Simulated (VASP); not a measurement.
# WS2 (R3m) in VASP: further runs, part 3 of 3

VASP 6.6.1. Earlier steps stand in the parts before.

### 5 Electric field gradients, PBE (equal xx and yy strain of +1 %)

The input, INCAR:

```
PREC = Accurate ; ENCUT = 520
EDIFF = 1E-8 ; ISMEAR = -1
SIGMA = 0.08 ; LREAL = False
LASPH = True ; NELM = 80
ALGO = Normal ; ISIF = 2
LWAVE = False ; LCHARG = False
GGA = PE ; LEFG = True
NBANDS = 20
```

The input, KPOINTS:

```
Automatic mesh
0
Gamma
  13 13 13
```

The input, POSCAR:

```
WS2
1.0
    1.5947903881      0.9207526599      6.1633300000
   -1.5947903881      0.9207526599      6.1633300000
    0.0000000000     -1.8415053197      6.1633300000
W S
1 2
Direct
    0.0000000000      0.0000000000      0.0000000000
    0.7503000000      0.7503000000      0.7503000000
    0.5810000000      0.5810000000      0.5810000000
```

Potentials or basis: VASP PAW PBE potentials, release 64 (W_sv, S).

On the command line:

```bash
$ cat potpaw_PBE.64/W_sv/POTCAR potpaw_PBE.64/S/POTCAR > POTCAR
$ mpirun -np 1 vasp_std > vasp.out
```

OUTCAR:

```text
PREC = Accurate
   ENCUT = 520
   EDIFF = 1E-8
   ISMEAR = -1
   LREAL = False
   LASPH = True
   NELM = 80
   ISIF = 2
   GGA = PE

 ion  position               nearest neighbor table
   1  0.000  0.000  0.000-   2 2.40   2 2.40   2 2.40   3 2.43   3 2.43   3 2.43
   2  0.750  0.750  0.750-   1 2.40   1 2.40   1 2.40
   3  0.581  0.581  0.581-   1 2.43   1 2.43   1 2.43

  LATTYP: Found a trigonal (rhomboedric) cell.
 ALAT       =     6.4325561429
 COS(alpha) =     0.8770665574

  Lattice vectors:

 A1 = (   1.5947903881,   0.9207526599,   6.1633300000)
 A2 = (  -1.5947903881,   0.9207526599,   6.1633300000)
 A3 = (   0.0000000000,  -1.8415053197,   6.1633300000)

Analysis of symmetry for initial positions (statically):
=====================================================================
 Subroutine PRICEL returns:
 Original cell was already a primitive cell.

 Routine SETGRP: Setting up the symmetry group for a
 trigonal (rhombohedral) supercell.

 Subroutine GETGRP returns: Found  6 space group operations
 (whereof  6 operations were pure point group operations)
 out of a pool of 12 trial point group operations.

The static configuration has the point symmetry C_3v.

Analysis of symmetry for dynamics (positions and initial velocities):
=====================================================================
 Subroutine PRICEL returns:
 Original cell was already a primitive cell.

 Routine SETGRP: Setting up the symmetry group for a
 trigonal (rhombohedral) supercell.

 Subroutine GETGRP returns: Found  6 space group operations
 (whereof  6 operations were pure point group operations)
 out of a pool of 12 trial point group operations.

The dynamic configuration has the point symmetry C_3v.

 Subroutine INISYM returns: Found  6 space group operations
 (whereof  6 operations are pure point group operations),
 and found     1 'primitive' translations

----------------------------------------------------------------------------------------

                                     Primitive cell

  volume of cell :      54.3017

  direct lattice vectors                    reciprocal lattice vectors
     1.594790388  0.920752660  6.163330000     0.313520826  0.181011333  0.054083318
    -1.594790388  0.920752660  6.163330000    -0.313520826  0.181011333  0.054083318
     0.000000000 -1.841505320  6.163330000     0.000000000 -0.362022667  0.054083318

  length of vectors
     6.432556143  6.432556143  6.432556143     0.366040184  0.366040184  0.366040184

  position of ions in fractional coordinates (direct lattice)
     0.000000000  0.000000000  0.000000000
     0.750300000  0.750300000  0.750300000
     0.581000000  0.581000000  0.581000000

  ion indices of the primitive-cell ions
   primitive index   ion index
[... 74 lines left out ...]
   NELM   =     80;   NELMIN=  2; NELMDL= -5     # of ELM steps
   EDIFF  = 0.1E-07   stopping-criterion for ELM
   LREAL  =      F    real-space projection
   EDIFFG = 0.1E-06   stopping-criterion for IOM
   NSW    =      0    number of steps for IOM
   IBRION =     -1    ionic relax: 0-MD 1-quasi-New 2-CG
   NFREE  =      0    steps in history (QN), initial steepest desc. (CG)
   ISIF   =      2    stress and relaxation
   ISYM   =      2    0-nonsym 1-usesym 2-fastsym
   POTIM  = 0.5000    time-step for ionic-motion
   TEBEG  =    0.0;   TEEND  =   0.0 temperature during run
   PSTRESS=    0.0 pullay stress
   NELECT =      26.0000    total number of electrons
   NUPDOWN=      -1.0000    fix difference up-down
   EMIN   =  10.00;   EMAX   =-10.00  energy-range for DOS
   EFERMI =   0.00;   METHOD = LEGACY
   ISMEAR =    -1;   SIGMA  =   0.08  broadening in eV -4-tet -1-fermi 0-gaus
   EFERMI_NEDOS =   21; number of points for ismear=-14 and -15
   IALGO  =     38    algorithm
   IMIX   =      4    mixing-type and parameters
     AMIX     =   0.40;   BMIX     =  1.00
     AMIX_MAG =   1.60;   BMIX_MAG =  1.00
  volume/ion in A,a.u.               =      18.10       122.15
  Fermi-wavevector in a.u.,A,eV,Ry     =   1.280742  2.420251 22.317624  1.640299
  Thomas-Fermi vector in A             =   2.413152
   LORBIT       =      0    0 simple, 1 ext, 2 COOP (PROOUT), +10 PAW based schemes
   GGA     = PE    functional components
   LHFCALC =     F    Hartree Fock is set to
   AEXX    =    0.0000 exact exchange contribution
   IVDW    =     0    specifies the selected vdW correction
   LEPSILON=     F    determine dielectric tensor
   LRPA    =     F    only Hartree local field effects (RPA)
 non-spin polarized calculation
  energy-cutoff  :      520.00
  volume of cell :       54.30
 maximum number of plane-waves:      1479
   NGX = 23   NGY = 23   NGZ = 23

 number of electron      26.0000001 magnetization

 Free energy of the ion-electron system (eV)
  ---------------------------------------------------
  ext. energy  EPLUGINS =         0.00000000
  ---------------------------------------------------
  free energy    TOTEN  =       -23.62374804 eV

  energy without entropy =      -23.62371814  energy(sigma->0) =      -23.62373309

 E-fermi :   7.7260     XC(G=0): -10.8466

 val. band max:        7.2899362877   @ k =   0.4615   0.4615   0.4615
 cond. band min:       8.3530881615   @ k =  -0.1538   0.1538   0.0000
 fundamental gap:      1.0631518739
 Fermi energy:         7.7260312422

 k-point     1 :       0.0000    0.0000    0.0000
  band No.  band energies     occupation
      1     -67.4278      2.00000
      2     -31.6595      2.00000
      3     -31.5169      2.00000
      4     -31.5169      2.00000
      5      -8.2653      2.00000
      6      -6.3124      2.00000
[... 541 lines left out ...]
     19      15.0028      0.00000
     20      15.5408      0.00000

 [... further k-points ...]
[... 5 lines left out ...]
  --------------------------------------------------------------------------------------
  -------------------------------------------------------------------------------------
  Total        0.2087010      0.2087010      0.8873744      0.0000000      0.0000000      0.0000000
  in kB        6.1577464      6.1577464     26.1820844      0.0000000      0.0000000      0.0000000
  external PRESSURE =      12.8325258 kB  Pullay stress =       0.0000000 kB

 VOLUME and BASIS-vectors are now :
 -----------------------------------------------------------------------------
  energy-cutoff  :      520.00
  volume of cell :       54.30
      direct lattice vectors                 reciprocal lattice vectors
     1.594790388  0.920752660  6.163330000     0.313520826  0.181011333  0.054083318
    -1.594790388  0.920752660  6.163330000    -0.313520826  0.181011333  0.054083318
     0.000000000 -1.841505320  6.163330000     0.000000000 -0.362022667  0.054083318

 POSITION                                       TOTAL-FORCE (eV/Angst)
 -----------------------------------------------------------------------------------
      0.00000      0.00000      0.00000         0.000000     -0.000000     -0.582532
      0.00000      0.00000     13.87304         0.000000      0.000000      0.275114
      0.00000      0.00000     10.74268         0.000000      0.000000      0.307418
 -----------------------------------------------------------------------------------
    total drift:                                0.000000      0.000000      0.000064

  FREE ENERGIE OF THE ION-ELECTRON SYSTEM (eV)
  ---------------------------------------------------
  free  energy   TOTEN  =       -23.6237480371 eV

  energy  without entropy=      -23.6237181380  energy(sigma->0) =      -23.62373309

 Electric field gradients (V/A^2)
---------------------------------------------------------------------
 ion       V_xx      V_yy      V_zz      V_xy      V_xz      V_yz
---------------------------------------------------------------------
   1      77.039    77.039  -154.078    -0.000    -0.000    -0.000
   2      24.635    24.635   -49.270    -0.000    -0.000    -0.000
   3      20.878    20.878   -41.756    -0.000     0.000    -0.000
---------------------------------------------------------------------

 Electric field gradients after diagonalization (V/A^2)
 (convention: |V_zz| > |V_xx| > |V_yy|)
----------------------------------------------------------------------
 ion       V_xx      V_yy      V_zz     asymmetry (V_yy - V_xx)/ V_zz
----------------------------------------------------------------------
   1      77.039    77.039  -154.078       0.000
   2      24.635    24.635   -49.270       0.000
   3      20.878    20.878   -41.756       0.000
----------------------------------------------------------------------

           NMR quadrupolar parameters

 Cq : quadrupolar parameter    Cq=e*Q*V_zz/h
 eta: asymmetry parameters     (V_yy - V_xx)/ V_zz
 Q  : nuclear electric quadrupole moment in mb (millibarn)
----------------------------------------------------------------------
 ion       Cq(MHz)       eta       Q (mb)
----------------------------------------------------------------------
   1      -0.373       0.000       1.000
   2      -0.119       0.000       1.000
   3      -0.101       0.000       1.000
----------------------------------------------------------------------
```

OSZICAR:

```text
N       E                     dE             d eps       ncg     rms          rms(c)
DAV:   1     0.197860277436E+03    0.19786E+03   -0.13037E+04  9248   0.129E+03
DAV:   2    -0.146874759524E+02   -0.21255E+03   -0.20557E+03 10860   0.341E+02
DAV:   3    -0.248657198948E+02   -0.10178E+02   -0.10071E+02 11612   0.701E+01
DAV:   4    -0.250112960425E+02   -0.14558E+00   -0.14547E+00 11208   0.909E+00
DAV:   5    -0.250138585974E+02   -0.25626E-02   -0.25624E-02 11516   0.126E+00    0.261E+01
DAV:   6    -0.238099194573E+02    0.12039E+01   -0.66610E+00 10184   0.173E+01    0.107E+01
DAV:   7    -0.236722830194E+02    0.13764E+00   -0.14382E+00  9684   0.679E+00    0.563E+00
DAV:   8    -0.236246290156E+02    0.47654E-01   -0.25886E-01 10776   0.342E+00    0.125E+00
DAV:   9    -0.236240016340E+02    0.62738E-03   -0.10808E-02 11680   0.731E-01    0.540E-01
DAV:  10    -0.236237572861E+02    0.24435E-03   -0.40230E-03 10744   0.435E-01    0.877E-02
DAV:  11    -0.236237299327E+02    0.27353E-04   -0.58188E-04 10376   0.156E-01    0.590E-02
DAV:  12    -0.236237411719E+02   -0.11239E-04   -0.68076E-05 10664   0.622E-02    0.117E-02
DAV:  13    -0.236237477502E+02   -0.65782E-05   -0.12209E-05 10648   0.251E-02    0.809E-03
DAV:  14    -0.236237478722E+02   -0.12203E-06   -0.15040E-06 11028   0.716E-03    0.134E-03
DAV:  15    -0.236237480194E+02   -0.14718E-06   -0.28266E-07 10960   0.342E-03    0.172E-03
DAV:  16    -0.236237480383E+02   -0.18969E-07   -0.17827E-08 10768   0.855E-04    0.435E-04
DAV:  17    -0.236237480371E+02    0.11973E-08   -0.23797E-09  6656   0.352E-04
   1 F= -.23623748E+02 E0= -.23623733E+02  d E =-.298992E-04
```

stdout:

```text
POSCAR found type information on POSCAR W S
 POSCAR found :  2 types and       3 ions
 scaLAPACK will be used
 LDA part: xc-table for (Slater+PW92), standard interpolation
 POSCAR, INCAR and KPOINTS ok, starting setup
 FFT: planning ... GRIDC
 FFT: planning ... GRID_SOFT
 FFT: planning ... GRID
 WAVECAR not read
 entering main loop
ion   1

ion   2

ion   3
```

It took 5 min on 1 thread of Intel Xeon 6975P-C (Granite Rapids), shared host; peak memory 0.47 GiB.

What came out:

```yaml
Free_energy: -23.6237 eV
Pressure: 1.3 GPa
Largest_force: 0.583 eV/Å
Band_gap_on_the_k_mesh: 1.06 eV (least direct gap 2.00 eV)
Largest_electric_field_gradient_by_atom: W -154.1; S -49.3, -41.8 V/Å²
```

Forces on the atoms (eV/Å):
```
W    0.000  0.000 -0.583
S    0.000  0.000  0.275
S    0.000  0.000  0.307
```

Stress tensor (GPa, compression positive):
```
0.62 0.00 0.00
0.00 0.62 0.00
0.00 0.00 2.62
```

Electric field gradients, principal values (V/Å²):
```
atom   least  middle  greatest (by size)
 1 W  77.039  77.039            -154.078
 2 S  24.635  24.635             -49.270
 3 S  20.878  20.878             -41.756
```

Caveat: the cell differs from its parent crystal (equal xx and yy strain of +1 %); without QUAD_EFG the Cq values of the log hold for a quadrupole moment of 1 mb, not for the nuclei; spin-orbit coupling is left out, which moves the levels of the heavy elements. A k mesh can miss the band edges.

### 6 Summary

| cell | gap on the mesh (eV) | pressure (GPa) | largest force (eV/Å) |
| --- | --- | --- | --- |
| a = 6.406 Å, angles 28.4°, 3 atoms | 1.07 | 6.4 | 0.70 |
| a = 6.470 Å, angles 28.4°, 3 atoms | 1.09 | 1.2 | 0.58 |
| a = 6.553 Å, angles 28.4°, 3 atoms | 1.11 | -4.5 | 1.02 |
| a = 6.433 Å, angles 28.7°, 3 atoms | 1.06 | 1.3 | 0.58 |

Alike in all rows: task electric field gradients; level PBE; potentials or basis VASP PAW PBE potentials, release 64 (W_sv, S); no spin polarisation; k mesh 13 × 13 × 13; cutoff (eV) 520; smearing fermi-dirac 0.08 eV.

Caveats: spin-orbit coupling is left out, which moves the levels of the heavy elements; the cell stands under pressure (at least some runs); the cell stands under tension (at least some runs); forces of over 1 eV/Å act on the atoms, so gaps and moduli don't describe the material at rest (at least some runs).

Absolute energies hang on the potentials; compare differences alone.
